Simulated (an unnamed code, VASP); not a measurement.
## SiTeS: VASP beside the unnamed code

The input INCAR:

```
SYSTEM = SiTeS
  ALGO = Normal
  DIPOL = 0.5 0.5 0.289
  EDIFF = 1E-6
  ENCUT = 400
  GGA = PE
  GGA_COMPAT = .False.
  IDIPOL = 3
  ISIF = 2
  ISMEAR = -1
  LASPH = .True.
  LCHARG = .True.
  LDIPOL = .True.
  LELF = .True.
  LREAL = .False.
  LVACPOTAV = .True.
  LVHAR = .True.
  LWAVE = .False.
  NBANDS = 15
  NELM = 120
  NELMDL = -8
  PREC = Accurate
  SIGMA = 0.02
```

File KPOINTS:

```
k-points
0
Gamma
  12 12 1
  0 0 0
```

The input POSCAR:

```
SiTeS
1.0
    3.3326871898      0.0000000000      0.0000000000
   -1.6663435949      2.8861917693      0.0000000000
    0.0000000000      0.0000000000     31.1290391587
Si S Te
1 1 1
Direct
    0.3333333333      0.6666666667      0.2998291842
    0.6666666667      0.3333333333      0.3422104699
    0.6666666667      0.3333333333      0.2253176665
```

Input for the unnamed code:

```yaml
crystal:
  lattice:
    - [3.3326871898, 0.0, 0.0]
    - [-1.6663435949, 2.8861917693, 0.0]
    - [0.0, 0.0, 31.1290391587]
  atoms:
    - { symbol: Si, position: [0.3333333333, 0.6666666667, 0.2998291842] }
    - { symbol: S, position: [0.6666666667, 0.3333333333, 0.3422104699] }
    - { symbol: Te, position: [0.6666666667, 0.3333333333, 0.2253176665] }
  periodic: [true, true, false]
kpoints:
  mp_grid: { grid: [12, 12, 1] }
  band_path:
    path:
      - [0, 0, 0]
      - [0.5, 0, 0]
      - [0.3333333333333, 0.3333333333333, 0]
      - [0, 0, 0]
    npoints: 10
hamiltonian:
  xc: pbe
scf:
  occupations: { method: fermi_dirac, width: 0.02 }
  n_extra_bands: 4
output:
  forces: true
  stress: true
  eigenvalues: true
  write_density: true
  write_potential: true
  elf: true
  volumetric_format: npy
```

Alike in both runs: task single point; functional PBE; k mesh 12 × 12 × 1; occupations fermi-dirac, width 0.02 eV; no spin polarisation.

```csv
,VASP,unnamed code
version,VASP 6.6.1,unnamed code
potentials or method,"VASP PAW PBE potentials, release 64 (Si, S, Te)","plane waves, PAW"
plane-wave cutoff (eV),400,420
valence electrons in the cell,16,26
```

VASP gave:

* rms of the force components (eV/Å): 0.093

Task: Which values does the unnamed code return?

Result: rms of the force components (eV/Å): 0.107.

Atom by atom the forces differ by 0.016 eV/Å (rms over components). VASP's potentials hold 16 valence electrons a cell and the unnamed code's 26, so a difference there can come from the potentials and not from the codes. The unnamed code's warnings: xc potential rough in thin density.

Spin-orbit coupling is off throughout.

Cost of the runs:

- unnamed code: 4.8 s of wall time on 4 threads of an Arm Neoverse V2, started by `dft run input.yaml --threads 4 --pin off --max-ram 5529MiB --backend cpu --events-out ev --progress --plain --runs-dir out`.

Each time is that of a single run on a host shared with other jobs, which can slow it. A time includes anything else that the run computed. The unnamed code was a development build. These times show the scale of the cost.
